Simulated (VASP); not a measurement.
# Ge (P6_3/mmc) in VASP: relaxation of cell and atoms with PBE

Aim: the relaxation of cell and atoms of Ge with PBE.

Program: VASP 6.6.1. These are calculated values, not measurements. Logs are shortened: lines on timing, memory, paths and dates and some standing lists are left out, and cuts for length are marked.

## (1) The cell of the first run

It takes space group P6_3/mmc (No. 194, hexagonal). The conventional cell has a = 4.431 Å, b = 4.431 Å, c = 5.397 Å, α = 90.00°, β = 90.00°, γ = 120.00°. Within 3.4 Å of Ge (site symmetry -6m2) lie 5 Ge at 2.56 to 2.70 Å. Within 3.4 Å of Ge (site symmetry -6m2) lie 3 Ge at 2.56 Å.

This isn't the form of Ge at room conditions, which is diamond.

## (2) Relaxation of cell and atoms, PBE

Input file INCAR:

```
PREC     = Accurate       # precision mode
ENCUT    = 600            # plane-wave cutoff, eV
EDIFF    = 1E-6           # SCF threshold, eV
ISMEAR   = 0              # smearing method
SIGMA    = 0.1            # smearing width, eV
LREAL    = False          # projectors in reciprocal space
LASPH    = True           # aspherical terms in the spheres
NELM     = 60             # most SCF steps
ALGO     = Normal         # electronic algorithm
ISIF     = 3              # what is computed and relaxed
LWAVE    = False          # write WAVECAR
LCHARG   = False          # write CHGCAR
GGA      = PE             # functional
IBRION   = 2              # ionic algorithm
NSW      = 80             # ionic steps
EDIFFG   = -0.01          # ionic threshold
```

Input file KPOINTS:

```
Automatic mesh
0
Gamma
  12 12 8
```

Input file POSCAR:

```
Ge
1.0
    4.4310650604      0.0000000000      0.0000000000
   -2.2155325302      3.8374149081      0.0000000000
    0.0000000000      0.0000000000      5.3968279393
Ge
4
Direct
    0.0000000000      0.0000000000      0.2500000000
    0.0000000000      0.0000000000      0.7500000000
    0.3333333333      0.6666666667      0.2500000000
    0.6666666667      0.3333333333      0.7500000000
```

Potentials or basis: VASP PAW PBE potentials, release 64 (Ge_d).

Command:

```bash
> cat potpaw_PBE.64/Ge_d/POTCAR > POTCAR
> mpirun -np 1 vasp_std > vasp.out
```

OUTCAR:

```text
PREC = Accurate
   ENCUT = 600
   EDIFF = 1E-6
   ISMEAR = 0
   LREAL = False
   LASPH = True
   NELM = 60
   ISIF = 3
   GGA = PE
   IBRION = 2
   NSW = 80
   EDIFFG = -0.01

 ion  position               nearest neighbor table
   1  0.000  0.000  0.250-   3 2.56   3 2.56   3 2.56   2 2.70   2 2.70
   2  0.000  0.000  0.750-   4 2.56   4 2.56   4 2.56   1 2.70   1 2.70
   3  0.333  0.667  0.250-   1 2.56   1 2.56   1 2.56
   4  0.667  0.333  0.750-   2 2.56   2 2.56   2 2.56

  LATTYP: Found a hexagonal cell.
 ALAT       =     4.4310650604
 C/A-ratio  =     1.2179527643

  Lattice vectors:

 A1 = (   4.4310650604,   0.0000000000,   0.0000000000)
 A2 = (  -2.2155325302,   3.8374149081,   0.0000000000)
 A3 = (   0.0000000000,   0.0000000000,   5.3968279393)

Analysis of symmetry for initial positions (statically):
=====================================================================
 Subroutine PRICEL returns:
 Original cell was already a primitive cell.

 Routine SETGRP: Setting up the symmetry group for a
 hexagonal supercell.

 Subroutine GETGRP returns: Found 24 space group operations
 (whereof 12 operations were pure point group operations)
 out of a pool of 24 trial point group operations.

The static configuration has the point symmetry D_3d.
 The point group associated with its full space group is D_6h.

Analysis of symmetry for dynamics (positions and initial velocities):
=====================================================================
 Subroutine PRICEL returns:
 Original cell was already a primitive cell.

 Routine SETGRP: Setting up the symmetry group for a
 hexagonal supercell.

 Subroutine GETGRP returns: Found 24 space group operations
 (whereof 12 operations were pure point group operations)
 out of a pool of 24 trial point group operations.

The dynamic configuration has the point symmetry D_3d.
 The point group associated with its full space group is D_6h.

 Subroutine INISYM returns: Found 24 space group operations
 (whereof 12 operations are pure point group operations),
 and found     1 'primitive' translations

----------------------------------------------------------------------------------------

                                     Primitive cell

  volume of cell :      91.7668

  direct lattice vectors                    reciprocal lattice vectors
[... 98 lines left out ...]
   ISYM   =      2    0-nonsym 1-usesym 2-fastsym
   POTIM  = 0.5000    time-step for ionic-motion
   TEBEG  =    0.0;   TEEND  =   0.0 temperature during run
   PSTRESS=    0.0 pullay stress
   NELECT =      56.0000    total number of electrons
   NUPDOWN=      -1.0000    fix difference up-down
   EMIN   =  10.00;   EMAX   =-10.00  energy-range for DOS
   EFERMI =   0.00;   METHOD = LEGACY
   ISMEAR =     0;   SIGMA  =   0.10  broadening in eV -4-tet -1-fermi 0-gaus
   EFERMI_NEDOS =   21; number of points for ismear=-14 and -15
   IALGO  =     38    algorithm
   IMIX   =      4    mixing-type and parameters
     AMIX     =   0.40;   BMIX     =  1.00
     AMIX_MAG =   1.60;   BMIX_MAG =  1.00
  volume/ion in A,a.u.               =      22.94       154.82
  Fermi-wavevector in a.u.,A,eV,Ry     =   1.388595  2.624065 26.234711  1.928197
  Thomas-Fermi vector in A             =   2.512706
   LORBIT       =      0    0 simple, 1 ext, 2 COOP (PROOUT), +10 PAW based schemes
   GGA     = PE    functional components
   LHFCALC =     F    Hartree Fock is set to
   AEXX    =    0.0000 exact exchange contribution
   IVDW    =     0    specifies the selected vdW correction
   LEPSILON=     F    determine dielectric tensor
   LRPA    =     F    only Hartree local field effects (RPA)
 conjugate gradient relaxation of ions
 non-spin polarized calculation
 Gauss-broadening in eV      SIGMA  =   0.10
  energy-cutoff  :      600.00
  volume of cell :       91.77
 maximum number of plane-waves:      3094
 NGX is ok and might be reduce to    36
   NGX = 17   NGY = 17   NGZ = 21

--------------------------------------- Ionic step        1  -------------------------------------------

 number of electron      55.9999962 magnetization

 Free energy of the ion-electron system (eV)
  ---------------------------------------------------
  ext. energy  EPLUGINS =         0.00000000
  ---------------------------------------------------
  free energy    TOTEN  =       -16.33740025 eV

  energy without entropy =      -16.33005224  energy(sigma->0) =      -16.33372624

------------------------ aborting loop because EDIFF is reached ----------------------------------------

  FORCE on cell =-STRESS in cart. coord.  units (eV):
  Direction    XX          YY          ZZ          XY          YZ          ZX
  --------------------------------------------------------------------------------------
  -------------------------------------------------------------------------------------
  Total       -0.0243389     -0.0243389      0.3278413      0.0000000      0.0000000      0.0000000
  in kB       -0.4249378     -0.4249378      5.7238574      0.0000000      0.0000000      0.0000000
  external PRESSURE =       1.6246606 kB  Pullay stress =       0.0000000 kB
[... 63 lines left out ...]
--------------------------------------- Ionic step        3  -------------------------------------------

 number of electron      55.9999978 magnetization

 Free energy of the ion-electron system (eV)
  ---------------------------------------------------
  ext. energy  EPLUGINS =         0.00000000
  ---------------------------------------------------
  free energy    TOTEN  =       -16.33842619 eV

  energy without entropy =      -16.33119747  energy(sigma->0) =      -16.33481183

 E-fermi :   4.7460     XC(G=0): -10.0816

 val. band max:        4.7172474762   @ k =   0.2500   0.0833   0.0000
 cond. band min:       4.7464338595   @ k =   0.1667   0.0000   0.5000
 fundamental gap:      0.0291863833
 Fermi energy:         4.7459653752

 k-point     1 :       0.0000    0.0000    0.0000
  band No.  band energies     occupation
      1     -20.0991      2.00000
      2     -20.0838      2.00000
      3     -20.0420      2.00000
      4     -20.0420      2.00000
      5     -20.0417      2.00000
      6     -20.0417      2.00000
[... 853 lines left out ...]
     32       8.9541      0.00000
     33       9.4038      0.00000

 [... further k-points ...]

------------------------ aborting loop because EDIFF is reached ----------------------------------------

  FORCE on cell =-STRESS in cart. coord.  units (eV):
  Direction    XX          YY          ZZ          XY          YZ          ZX
  --------------------------------------------------------------------------------------
  -------------------------------------------------------------------------------------
  Total        0.0025851      0.0025851     -0.0188372      0.0000000      0.0000000      0.0000000
  in kB        0.0448514      0.0448514     -0.3268309      0.0000000      0.0000000      0.0000000
  external PRESSURE =      -0.0790427 kB  Pullay stress =       0.0000000 kB
[... 19 lines left out ...]
  FREE ENERGIE OF THE ION-ELECTRON SYSTEM (eV)
  ---------------------------------------------------
  free  energy   TOTEN  =       -16.3384261893 eV

  energy  without entropy=      -16.3311974745  energy(sigma->0) =      -16.33481183

 reached required accuracy - stopping structural energy minimisation
```

Wall time 8.1 min (1 thread of AMD EPYC 9R45 (Zen 5), shared host); peak memory 0.38 GiB.

What came out:

| Quantity | Value |
| --- | --- |
| Free energy | -16.3384 eV |
| Relaxed volume | 23.09 Å³/atom |
| Relaxed cell | a = 4.429 Å, b = 4.429 Å, c = 5.437 Å, α = 90.00°, β = 90.00°, γ = 120.00° |
| Space group after relaxing (to 0.1 Å) | P6_3/mmc (No. 194) |
| Energy gained by relaxing | 0.3 meV/atom |
| Ionic steps | 3 |
| Pressure after relaxing | 0.0 GPa |
| Band gap on the k mesh | zero (bands 28 and 29 overlap by 2.72 eV) |

The path:
```
step  energy change (eV)  largest force (eV/Å)  pressure (GPa)  volume (Å³)
   1              0.0000                0.0000            0.16        91.77
   2             -0.0009                0.0000            0.09        92.08
   3             -0.0010                0.0000           -0.01        92.34
```

Final structure:
```xyz
4
Lattice="4.4286 0.0000 0.0000 -2.2143 3.8353 0.0000 0.0000 0.0000 5.4367" Properties=species:S:1:pos:R:3 pbc="T T T"
Ge    0.0000    0.0000    1.3592
Ge    0.0000    0.0000    4.0775
Ge    0.0000    2.5569    1.3592
Ge    2.2143    1.2784    4.0775
```

Levels at points of the mesh, in eV from the Fermi level:
```csv
k point,band 26,band 27,band 28,band 29,band 30,band 31
"(0.00, 0.00, 0.00)",-2.28,-1.93,-1.07,-1.07,2.05,2.71
"(0.50, 0.00, 0.00)",-3.49,-1.16,-1.15,-0.62,1.08,1.67
"(0.00, 0.00, 0.50)",-1.57,-1.57,-1.57,-0.49,-0.49,2.41
"(0.50, 0.00, 0.50)",-2.76,-1.46,-1.46,1.18,1.18,3.38
```

The gap in the log of VASP goes by the Fermi energy; the results here count the filled bands.